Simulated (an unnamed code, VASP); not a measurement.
## WS2F: VASP beside the unnamed code

```xyz
4
Lattice="3.1736 0.0000 0.0000 -1.5868 2.7484 0.0000 0.0000 0.0000 8.5830" Properties=species:S:1:pos:R:3 pbc="T T T"
W     0.0000    0.0000    4.2915
S     0.0000    0.0000    6.4837
S     0.0000    0.0000    2.0994
F     0.0000    0.0000    0.0000
```

Alike in both runs: functional PBE; k mesh 6 × 6 × 4; occupations gaussian, width 0.1 eV; no spin polarisation.

The unnamed code relaxed the structure, and its values are those at the end. VASP's run is a single point on that final structure, the one shown.

|  | VASP | unnamed code |
| --- | --- | --- |
| version | VASP 6.6.1 | unnamed code |
| potentials or method | VASP PAW PBE potentials, release 64 (W_sv, S, F) | scalar-relativistic, plane waves, PAW |
| plane-wave cutoff (eV) | 520 | 420 |
| valence electrons in the cell | 33 | 33 |

|  | VASP | unnamed code | unnamed code less VASP |
| --- | --- | --- | --- |
| gap on the k mesh at the Fermi level (eV) | none | none | - |
| pressure (GPa) | -0.2 | -0.1 | +0.09 |
| rms of the force components (eV/Å) | 0.007 | 0.009 | +0.0019 |

A gap of «none» marks a metal or a gap that the smearing closes. With one functional, cell and mesh, what is left measures potentials, basis and numerics.

The k mesh is coarse, so the values compare programs but aren't converged. Neither program's run includes spin-orbit coupling.

Time and hardware:

|  | VASP | unnamed code |
| --- | --- | --- |
| wall time | not given | 30 s |
| run on | 1 core | 1 thread |
| processor | virtual AMD Turin | Intel Xeon 6975P-C (Granite Rapids) |
| launch command | `mpirun -np 1 vasp_std > vasp.out` | `dft run input.yaml --threads 1 --pin off --max-ram 2048MiB --backend cpu --events-out ev --progress --plain --runs-dir out` |

Each run was timed once on a host shared with other jobs, which can slow it. The unnamed code's time covers its whole relaxation, of 18 steps. The unnamed code was a development build.
